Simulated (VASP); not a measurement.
A run of VASP 6.6.1 is set up as follows.

The input POSCAR:

```
TiN
1.0
    0.0000000000      2.1441060705      2.1441060705
    2.1441060705      0.0000000000      2.1441060705
    2.1441060705      2.1441060705      0.0000000000
Ti N
1 1
Direct
    0.5000000000      0.5000000000      0.5000000000
    0.0000000000      0.0000000000      0.0000000000
```

File INCAR.step1:

```
PREC = Accurate ; ENCUT = 520
ISMEAR = 0 ; SIGMA = 0.05
LREAL = F ; LASPH = T
NELM = 150 ; ISPIN = 2
MAGMOM = 0.05 0 ; LMAXMIX = 4
NBANDS = 20 ; GGA = PE
ALGO = Normal ; EDIFF = 1E-4
LWAVE = T ; LCHARG = F
```

The input INCAR.step2:

```
PREC = Accurate ; ENCUT = 520
EDIFF = 1E-6 ; ISMEAR = 0
SIGMA = 0.05 ; LREAL = F
LASPH = T ; NELM = 150
ALGO = Normal ; ISIF = 2
LWAVE = F ; LCHARG = F
ISPIN = 2 ; MAGMOM = 0.05 0
LORBIT = 11 ; LMAXMIX = 4
METAGGA = R2SCAN ; LMIXTAU = T
NBANDS = 20 ; ISTART = 1
```

File KPOINTS:

```
regular mesh
0
Gamma
  14 14 14
```

Potentials or basis: VASP PAW PBE potentials, release 64 (Ti_sv, N).

Command:

```sh
$ cat potpaw_PBE.64/Ti_sv/POTCAR potpaw_PBE.64/N/POTCAR > POTCAR
$ cp INCAR.step1 INCAR
$ mpirun -np 1 vasp_std > vasp.out
$ cp INCAR.step2 INCAR
$ mpirun -np 1 vasp_std > vasp.out
```

(1) Estimate the net moment.

(2) Estimate the pressure.

## Answers

(1) 0.00 μB per cell.

(2) -9.3 GPa.

Caveat: the cell stands under tension; the PAW data sets were made with another functional, which shifts forces and pressure a little.

Timing: the r2SCAN single point behind this (2 atoms in its input) took 3.2 min of wall time on one MPI rank of Intel Xeon Platinum 8488C (Sapphire Rapids). The host was shared with other jobs.
